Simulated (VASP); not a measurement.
# SiO2 (P1) in VASP: further runs, part 2 of 3

VASP 6.6.1. The steps go on from the part before.

## Step 4: Single point, PBEsol

The input, INCAR:

```
PREC = Accurate
ENCUT = 520
EDIFF = 1E-7
ISMEAR = -1
SIGMA = 0.24
LREAL = Auto
LASPH = True
NELM = 100
ALGO = Normal
ISIF = 2
LWAVE = False
LCHARG = True
GGA = PS
LELF = True
LVHAR = True
NBANDS = 82
```

The input, KPOINTS:

```
regular mesh
0
Gamma
  2 2 2
```

The input, POSCAR:

```
SiO2
1.0
   -4.2935630000     -4.2935630000      0.0000000000
    4.2935630000     -4.2935630000      0.0000000000
    0.0000000000      0.0000000000      5.4944140000
Si O
8 16
Direct
    0.5065489897      0.4700757855      0.0039312655
   -0.0005589763      0.4486949417      0.2132893517
    0.5008893546      0.4512802071      0.4801057947
   -0.0037730901      0.4406829479      0.7266471001
   -0.0228947380     -0.0492132059     -0.0652298862
    0.5272776945     -0.0205190887      0.2229537126
   -0.0112610436     -0.0405141371      0.4666557708
    0.4254275528     -0.0470238820      0.7274297132
    0.1483150474      0.4912470133     -0.0189283152
   -0.0104225791      0.1211231790      0.2000577314
    0.7709331387      0.4523632237     -0.0456827607
   -0.0024455214      0.7748809089      0.2093762865
    0.1578758714      0.4109058141      0.4389549095
   -0.0374164767      0.1560591984      0.7099938228
    0.7890765781      0.4405315585      0.4661461623
    0.0010480806      0.7665661363      0.7036783177
    0.6538508926     -0.0775230269     -0.0603704053
    0.4429304985      0.6521506730      0.2368587442
    0.2339781669     -0.0188188691     -0.0357999961
    0.4954509809      0.2734908047      0.2563876694
    0.6482261935     -0.0102478990      0.5119017242
    0.4494984702      0.6419959367      0.7440283896
    0.2967232576     -0.0632574857      0.4845284684
    0.4564274473      0.2913896920      0.7620102890
```

Launch:

```sh
cat potpaw_PBE.64/Si/POTCAR potpaw_PBE.64/O/POTCAR > POTCAR
mpirun -np 1 vasp_std > vasp.out
```

It took 3.9 min on 1 thread of Intel Xeon Platinum 8488C (Sapphire Rapids), shared host; peak memory 0.32 GiB.

It converged, with:

```
Free energy            : -185.8324 eV
Pressure               : -1.5 GPa
Largest force          : 9.011 eV/Å
Band gap on the k mesh : 3.07 eV, direct
```

Forces on the atoms (eV/Å):
```
Si   2.332  1.601 -3.065
Si   4.018  3.112  0.835
Si   2.533 -0.728  4.545
Si   1.959  0.488 -2.450
Si   1.456  2.375  3.699
Si   0.778  2.663  2.215
Si  -0.932  0.224 -2.512
Si  -2.833 -2.442  3.620
O   -3.259 -0.110 -2.943
O    5.090 -0.911  1.262
O   -2.189 -2.629  1.634
O   -0.117  3.779  1.604
O   -1.184 -2.986  4.966
O   -1.081  0.233  0.377
O    1.139 -0.987  0.520
O    0.592  2.029 -0.721
O    1.445 -1.461  3.497
O   -1.981 -1.963 -0.059
O   -6.473 -6.110 -1.402
O   -1.563  2.097 -4.470
O   -3.095 -0.876 -3.117
O    0.844 -1.806 -1.575
O    4.824  2.010 -4.664
O   -2.303  2.395 -1.797
```

Stress tensor (GPa, compression positive):
```
-1.01  5.91 -4.06
 5.91  5.30 -3.54
-4.06 -3.54 -8.68
```

Levels at points of the mesh, in eV from the valence-band top:
```
           k point  band 60  band 61  band 62  band 63  band 64  band 65  band 66  band 67  band 68  band 69
(0.00, 0.00, 0.00)    -1.42    -1.27    -0.79    -0.45     0.00     3.07     4.57     5.14     5.30     5.58
(0.50, 0.00, 0.00)    -1.53    -1.21    -0.98    -0.60    -0.29     3.50     4.85     5.30     5.74     5.93
(0.00, 0.50, 0.00)    -1.47    -1.01    -0.94    -0.75    -0.66     4.05     5.00     5.29     5.55     5.68
(0.50, 0.50, 0.00)    -1.47    -1.05    -0.87    -0.77    -0.60     4.12     5.47     5.53     5.86     5.97
(0.00, 0.00, 0.50)    -1.02    -0.95    -0.83    -0.61    -0.37     4.06     5.61     6.18     6.27     6.41
(0.50, 0.00, 0.50)    -1.34    -0.99    -0.88    -0.46    -0.41     4.00     5.71     6.19     6.34     6.55
(0.00, 0.50, 0.50)    -1.29    -0.92    -0.74    -0.61    -0.51     4.57     5.94     6.17     6.53     6.56
(0.50, 0.50, 0.50)    -1.40    -1.26    -1.21    -0.83    -0.62     4.56     6.16     6.53     6.73     6.95
```

Caveat: the k points lie up to 0.57 Å⁻¹ apart; the PAW data sets were made with another functional, which shifts forces and pressure a little.

## Step 5: Single point, PBEsol

The input, INCAR:

```
PREC     = Accurate       # precision mode
ENCUT    = 520            # plane-wave cutoff, eV
EDIFF    = 1E-6           # SCF threshold, eV
ISMEAR   = -1             # smearing method
SIGMA    = 0.24           # smearing width, eV
LREAL    = Auto         
LASPH    = T              # aspherical terms in the spheres
NELM     = 80             # most SCF steps
ALGO     = Normal         # electronic algorithm
ISIF     = 2              # what is computed and relaxed
LWAVE    = F              # write WAVECAR
LCHARG   = T              # write CHGCAR
GGA      = PS             # functional
LELF     = T              # ELF
LVHAR    = T            
NBANDS   = 82             # bands
```

The input, KPOINTS:

```
Automatic mesh
0
Gamma
  2 2 2
```

The input, POSCAR:

```
SiO2
1.0
   -4.2935630000     -4.2935630000      0.0000000000
    4.2935630000     -4.2935630000      0.0000000000
    0.0000000000      0.0000000000      5.4944140000
Si O
8 16
Direct
    0.4724747255      0.4144576428     -0.0422429034
   -0.0441824191      0.4598045959      0.2109233123
    0.4716944878      0.4674788748      0.4710602441
   -0.0208684489      0.4691208677      0.7023132949
   -0.0016769289     -0.0234537143     -0.0108291803
    0.4838988039     -0.0590535180      0.1937968271
   -0.0524971917     -0.0843355507      0.4853474820
    0.4717410691     -0.0230461274      0.6750856415
    0.1619284496      0.3899674932     -0.0256078264
   -0.0410032414      0.1333740765      0.2497809594
    0.7944217891      0.4524214504     -0.0372560204
   -0.0142189599      0.7461285650      0.2226625078
    0.1630114662      0.4804168473      0.4634707177
   -0.0080352844      0.1220431609      0.7202769941
    0.7809597763      0.4482990002      0.4800693941
   -0.0284612104      0.7482363715      0.7487604684
    0.6687103462     -0.0611962605     -0.0287200782
    0.4814299918      0.6195903030      0.2124885384
    0.2742710425     -0.1236502178     -0.0283924728
    0.4659416899      0.2579792121      0.2244279372
    0.6772463802     -0.1071371260      0.4650905447
    0.4682358219      0.6116365359      0.7467948356
    0.2716159050     -0.0475595677      0.4463988334
    0.5136526470      0.2357715492      0.6964891979
```

Potentials or basis: VASP PAW PBE potentials, release 64 (Si, O).

Launch:

```sh
cat potpaw_PBE.64/Si/POTCAR potpaw_PBE.64/O/POTCAR > POTCAR
mpirun -np 1 vasp_std > vasp.out
```

OUTCAR:

```text
PREC = Accurate
   ENCUT = 520
   EDIFF = 1E-6
   ISMEAR = -1
   LREAL = Auto
   LASPH = T
   NELM = 80
   ISIF = 2
   GGA = PS

 ion  position               nearest neighbor table
   1  0.472  0.414  0.958-  22 1.67  20 1.75  24 1.82  18 1.87   9 1.89  11 1.97   3 2.69   3 2.84
                             8 3.08
   2  0.956  0.460  0.211-  11 1.68  12 1.75  15 1.82   9 1.85  13 1.88  10 1.99   4 2.70   4 2.80

   3  0.472  0.467  0.471-  18 1.70  22 1.75  20 1.86  13 1.88  15 1.88  24 1.89   1 2.69   1 2.84
[... 13 lines left out ...]
  11  0.794  0.452  0.963-   2 1.68   4 1.82   1 1.97
  12  0.986  0.746  0.223-   2 1.75   7 1.79   5 1.90
  13  0.163  0.480  0.463-   4 1.72   3 1.88   2 1.88
  14  0.992  0.122  0.720-   5 1.72   7 1.82   4 2.11
[... 8 lines left out ...]
  23  0.272  0.952  0.446-   8 1.75   6 1.90   7 1.99
  24  0.514  0.236  0.696-   8 1.60   1 1.82   3 1.89

  LATTYP: Found a simple tetragonal cell.
 ALAT       =     6.0720150255
 C/A-ratio  =     0.9048749018

  Lattice vectors:

 A1 = (  -4.2935630000,  -4.2935630000,   0.0000000000)
 A2 = (   4.2935630000,  -4.2935630000,   0.0000000000)
 A3 = (   0.0000000000,   0.0000000000,   5.4944140000)

Analysis of symmetry for initial positions (statically):
=====================================================================
 Subroutine PRICEL returns:
 Original cell was already a primitive cell.

 Routine SETGRP: Setting up the symmetry group for a
 simple tetragonal supercell.

 Subroutine GETGRP returns: Found  1 space group operations
 (whereof  1 operations were pure point group operations)
 out of a pool of 16 trial point group operations.

The static configuration has the point symmetry C_1 .

Analysis of symmetry for dynamics (positions and initial velocities):
=====================================================================
 Subroutine PRICEL returns:
[... 158 lines left out ...]
  Fermi-wavevector in a.u.,A,eV,Ry     =   1.404804  2.654695 26.850756  1.973475
  Thomas-Fermi vector in A             =   2.527329
   LORBIT       =      0    0 simple, 1 ext, 2 COOP (PROOUT), +10 PAW based schemes
   GGA     = PS    functional components
   LHFCALC =     F    Hartree Fock is set to
   AEXX    =    0.0000 exact exchange contribution
   IVDW    =     0    specifies the selected vdW correction
   LEPSILON=     F    determine dielectric tensor
   LRPA    =     F    only Hartree local field effects (RPA)
 non-spin polarized calculation
  energy-cutoff  :      520.00
  volume of cell :      202.58
 maximum number of plane-waves:      5478
 NGX is ok and might be reduce to    48
   NGX = 23   NGY = 23   NGZ = 21

 number of electron     128.0000004 magnetization

 Free energy of the ion-electron system (eV)
  ---------------------------------------------------
  ext. energy  EPLUGINS =         0.00000000
  ---------------------------------------------------
  free energy    TOTEN  =      -188.92279462 eV

  energy without entropy =     -188.92171005  energy(sigma->0) =     -188.92225234

 E-fermi :   8.9870     XC(G=0): -12.1040

 val. band max:        7.1188129037   @ k =   0.0000   0.0000   0.0000
 cond. band min:      10.6719782861   @ k =   0.0000   0.0000   0.0000
 fundamental gap:      3.5531653824
 Fermi energy:         8.9869652616

 k-point     1 :       0.0000    0.0000    0.0000
  band No.  band energies     occupation
      1     -14.8728      2.00000
      2     -13.6061      2.00000
      3     -13.3203      2.00000
      4     -12.5977      2.00000
      5     -12.4518      2.00000
      6     -12.0514      2.00000
[... 621 lines left out ...]
     75      15.9033      0.00000
     76      16.0931      0.00000
 [bands above 76 left out]

------------------------ aborting loop because EDIFF is reached ----------------------------------------

  FORCE on cell =-STRESS in cart. coord.  units (eV):
  Direction    XX          YY          ZZ          XY          YZ          ZX
  --------------------------------------------------------------------------------------
  -------------------------------------------------------------------------------------
  Total       -8.8486773     -5.3834870    -21.1978679     -3.7309741      0.6495369     -2.1878421
  in kB      -69.9845032    -42.5781900   -167.6546910    -29.5084066      5.1372106    -17.3037211
  external PRESSURE =     -93.4057947 kB  Pullay stress =       0.0000000 kB

 VOLUME and BASIS-vectors are now :
 -----------------------------------------------------------------------------
  energy-cutoff  :      520.00
  volume of cell :      202.58
      direct lattice vectors                 reciprocal lattice vectors
    -4.293563000 -4.293563000  0.000000000    -0.116453398 -0.116453398  0.000000000
     4.293563000 -4.293563000  0.000000000     0.116453398 -0.116453398  0.000000000
     0.000000000  0.000000000  5.494414000     0.000000000  0.000000000  0.182003031

 POSITION                                       TOTAL-FORCE (eV/Angst)
 -----------------------------------------------------------------------------------
     -0.24910     -3.80810      5.26231         1.558791     -1.390049      2.601965
     -2.12966     -6.07806      1.15890        -2.287537     -0.674880      0.739671
     -0.01810     -4.03240      2.58820        -0.343021      0.544816     -0.656669
     -2.18976     -6.21816      3.85880        -1.391706      0.941984      2.916697
     -0.09350     -8.47923      5.43491        -1.075763      2.436029     -0.406477
      1.96236     -6.11766      1.06480         0.172857      2.704698      0.436283
[... 16 lines left out ...]
      2.92316     -5.25556      2.45270        -2.717147     -1.811384      1.397972
     -1.19310     -3.21770      3.82680         2.677304     -0.520922      1.004328
 -----------------------------------------------------------------------------------
    total drift:                                0.006668      0.002398     -0.019598

  FREE ENERGIE OF THE ION-ELECTRON SYSTEM (eV)
  ---------------------------------------------------
  free  energy   TOTEN  =      -188.9227946227 eV

  energy  without entropy=     -188.9217100486  energy(sigma->0) =     -188.92225234
```

stdout:

```text
POSCAR found type information on POSCAR SiO
 POSCAR found :  2 types and      24 ions
 scaLAPACK will be used
 -----------------------------------------------------------------------------
|                                                                             |
|                                                                             |
|     You enforced a specific xc type in the INCAR file but a different       |
|     I HOPE YOU KNOW WHAT YOU ARE DOING!                                     |
|                                                                             |
 -----------------------------------------------------------------------------

 LDA part: xc-table for (Slater+PW92), standard interpolation
 POSCAR, INCAR and KPOINTS ok, starting setup
 FFT: planning ... GRIDC
 FFT: planning ... GRID_SOFT
 FFT: planning ... GRID
 WAVECAR not read
 entering main loop
```

It took 4.1 min on 1 thread of Intel Xeon Platinum 8488C (Sapphire Rapids), shared host; peak memory 0.32 GiB.

What came out:

| Quantity | Value |
| --- | --- |
| Free energy | -188.9228 eV |
| Pressure | -9.3 GPa |
| Largest force | 5.799 eV/Å |
| Band gap on the k mesh | 3.55 eV, direct |

Forces on the atoms (eV/Å):
```
Si   1.559 -1.390  2.602
Si  -2.288 -0.675  0.740
Si  -0.343  0.545 -0.657
Si  -1.392  0.942  2.917
Si  -1.076  2.436 -0.406
Si   0.173  2.705  0.436
Si  -1.370 -3.956 -0.037
Si  -3.150  4.212  2.443
O    0.653 -2.001 -1.100
O   -0.001 -0.085 -1.117
O    0.542  2.356 -0.161
O    1.420  0.354  0.240
O   -1.779  0.786  0.635
O    1.103  0.369 -0.538
O    0.339 -0.240 -1.351
O    0.116 -0.158 -2.193
O    0.695 -0.817 -1.228
O    1.016 -1.187  0.222
O    2.470 -4.298 -0.425
O   -2.800  1.210 -0.484
O    3.980  1.414  0.313
O    0.173 -0.188 -3.252
O   -2.717 -1.811  1.398
O    2.677 -0.521  1.004
```

Caveat: the k points lie up to 0.57 Å⁻¹ apart; the PAW data sets were made with another functional, which shifts forces and pressure a little.

## Step 6: Single point, PBEsol

The input, INCAR:

```
PREC = Accurate
ENCUT = 520
EDIFF = 1E-6
ISMEAR = -1
SIGMA = 0.24
LREAL = Auto
LASPH = True
NELM = 60
ALGO = Normal
ISIF = 2
LWAVE = False
LCHARG = False
GGA = PS
NBANDS = 82
```

KPOINTS is that of step 5.

The input, POSCAR:

```
SiO2
1.0
   -4.2935630000     -4.2935630000      0.0000000000
    4.2935630000     -4.2935630000      0.0000000000
    0.0000000000      0.0000000000      5.4944140000
Si O
8 16
Direct
    0.4653477776      0.4331833491     -0.0307221116
   -0.0114007876      0.4184985757      0.2348749111
    0.4719157492      0.4007394325      0.4607952732
   -0.0442290005      0.3954990296      0.7456846171
   -0.0571902637     -0.0948512925     -0.0171992864
    0.4588962594     -0.1047148953      0.2335462890
   -0.0279138795     -0.0745651106      0.4636163201
    0.4785652382     -0.0885860997      0.7481598584
    0.1527635672      0.4715663890     -0.0183823061
    0.0044019384      0.1317786649      0.2064096371
    0.7768140353      0.4387265309     -0.0328697473
   -0.0223008257      0.7229310482      0.2078656614
    0.1800136623      0.4027424309      0.4684758011
   -0.0334221252      0.1145901434      0.7187299683
    0.7804823174      0.4169148094      0.4992161129
   -0.0365197855      0.7487720571      0.7253912792
    0.6722155934     -0.0899951858      0.0029302488
    0.4898612178      0.6351717676      0.2146725747
    0.2834825063     -0.0293113202     -0.0200021331
    0.4657903005      0.2558481150      0.2090304808
    0.6408546934     -0.0429130771      0.4557901898
    0.4625878321      0.6126496805      0.7303599620
    0.2619036916     -0.1026653155      0.4446880049
    0.4452246305      0.2560577311      0.7329808056
```

Potentials or basis: VASP PAW PBE potentials, release 64 (Si, O).

Launch:

```sh
cat potpaw_PBE.64/Si/POTCAR potpaw_PBE.64/O/POTCAR > POTCAR
mpirun -np 1 vasp_std > vasp.out
```

Run time: 4.3 min. Hardware: 1 thread of Intel Xeon Platinum 8488C (Sapphire Rapids), shared host; peak memory 0.32 GiB.

It converged, with:

| Property | Result |
| --- | --- |
| Free energy | -189.5433 eV |
| Pressure | -6.2 GPa |
| Largest force | 4.622 eV/Å |
| Band gap on the k mesh | 3.62 eV, direct |

Forces on the atoms (eV/Å):
```
Si   0.399 -0.511  0.653
Si   0.991  0.220 -0.282
Si   1.714 -1.612  2.145
Si  -0.059 -2.471 -1.421
Si  -1.005 -3.865 -2.305
Si   3.297 -1.697 -1.378
Si  -0.572 -0.732  1.089
Si   1.488  0.736 -1.326
O   -2.738  1.055 -1.146
O    0.312  3.555  0.933
O   -0.140  1.503  1.828
O    1.786 -0.091  3.167
O    2.491  0.303  0.405
O    0.180  0.089  0.670
O    0.167 -0.261 -2.538
O   -0.480  0.945 -1.424
O    2.655  0.514 -2.236
O   -2.852  3.594  0.558
O   -3.260  1.382 -0.776
O   -1.527  0.426 -0.132
O   -1.941 -0.708  2.810
O    1.986 -2.934 -1.073
O    0.763 -0.873  2.835
O   -3.656  1.434 -1.057
```

Stress tensor (GPa, compression positive):
```
 -2.00  -4.03   1.13
 -4.03  -4.83  -0.15
  1.13  -0.15 -11.64
```

Levels at points of the mesh, in eV from the valence-band top:
```csv
k point,band 62,band 63,band 64,band 65,band 66,band 67
"(0.00, 0.00, 0.00)",-0.80,-0.68,0.00,3.62,4.74,5.33
"(0.50, 0.00, 0.00)",-1.02,-0.65,-0.60,4.19,5.14,5.79
"(0.00, 0.50, 0.00)",-1.14,-0.78,-0.59,4.64,5.29,5.36
"(0.50, 0.50, 0.00)",-0.87,-0.84,-0.81,4.85,5.65,6.06
"(0.00, 0.00, 0.50)",-0.98,-0.79,-0.50,4.94,5.76,5.99
"(0.50, 0.00, 0.50)",-0.79,-0.75,-0.60,4.95,6.01,6.08
"(0.00, 0.50, 0.50)",-0.85,-0.72,-0.66,5.34,5.99,6.17
"(0.50, 0.50, 0.50)",-1.09,-1.06,-1.01,5.57,6.24,6.78
```

Caveat: the k points lie up to 0.57 Å⁻¹ apart; the PAW data sets were made with another functional, which shifts forces and pressure a little.

[end of part 2 of 3]
